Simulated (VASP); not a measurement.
Write the native input for VASP 6.6.1 that does the following.

- Task: single point
- Functional: PBE
- Potentials or basis: VASP PAW PBE potentials, release 64 (B, P)
- Cutoff: 520 eV
- k mesh: 1 × 1 × 6
- Occupations: gaussian, width 0.05 eV
- Spin: no spin polarisation
- Dipole correction: no
- Further INCAR settings: ALGO = Normal; EDIFF = 1e-06; NBANDS = 41

The structure of BP lies in POSCAR:

```
BP
1.0
   18.6000000000      0.0000000000      0.0000000000
    0.0000000000      9.3000000000      0.0000000000
    0.0000000000      0.0000000000      5.5086633313
B P
7 7
Direct
    0.7347259365      0.5000000000      0.4008674258
    0.5855712146      0.5000000000      0.3187553524
    0.6787565274      0.5000000000      0.8059588948
    0.4144287854      0.5000000000      0.3187553524
    0.5000000000      0.5000000000      0.8177185104
    0.2652740635      0.5000000000      0.4008674258
    0.3212434726      0.5000000000      0.8059588948
    0.6713441852      0.5000000000      0.1486362384
    0.7756432865      0.5000000000      0.6867883102
    0.5000000000      0.5000000000      0.1514993497
    0.5881337874      0.5000000000      0.6543848483
    0.3286558148      0.5000000000      0.1486362384
    0.4118662126      0.5000000000      0.6543848483
    0.2243567135      0.5000000000      0.6867883102
```

One way to write it, as run:

INCAR

```
SYSTEM = BP
  PREC = Accurate
  ENCUT = 520
  EDIFF = 1E-6
  ISMEAR = 0
  SIGMA = 0.05
  LREAL = .FALSE.
  LASPH = .TRUE.
  NELM = 80
  ALGO = Normal
  ISIF = 2
  LWAVE = .FALSE.
  LCHARG = .FALSE.
  GGA = PE
  NBANDS = 41
```

KPOINTS

```
Automatic mesh
0
G
  1 1 6
  0 0 0
```

Potentials or basis: VASP PAW PBE potentials, release 64 (B, P).

Launch:

```bash
$ cat potpaw_PBE.64/B/POTCAR potpaw_PBE.64/P/POTCAR > POTCAR
$ mpirun -np 1 vasp_std > vasp.out
```

It gave:

```yaml
Largest_force: 0.035 eV/Å
Band_gap_on_the_k_mesh: 1.07 eV (least direct gap 1.33 eV)
```

Wall time 3.2 min on 1 thread of Intel(R) Xeon(R) 6975P-C (Granite Rapids), on a shared host, peak memory 0.81 GiB.
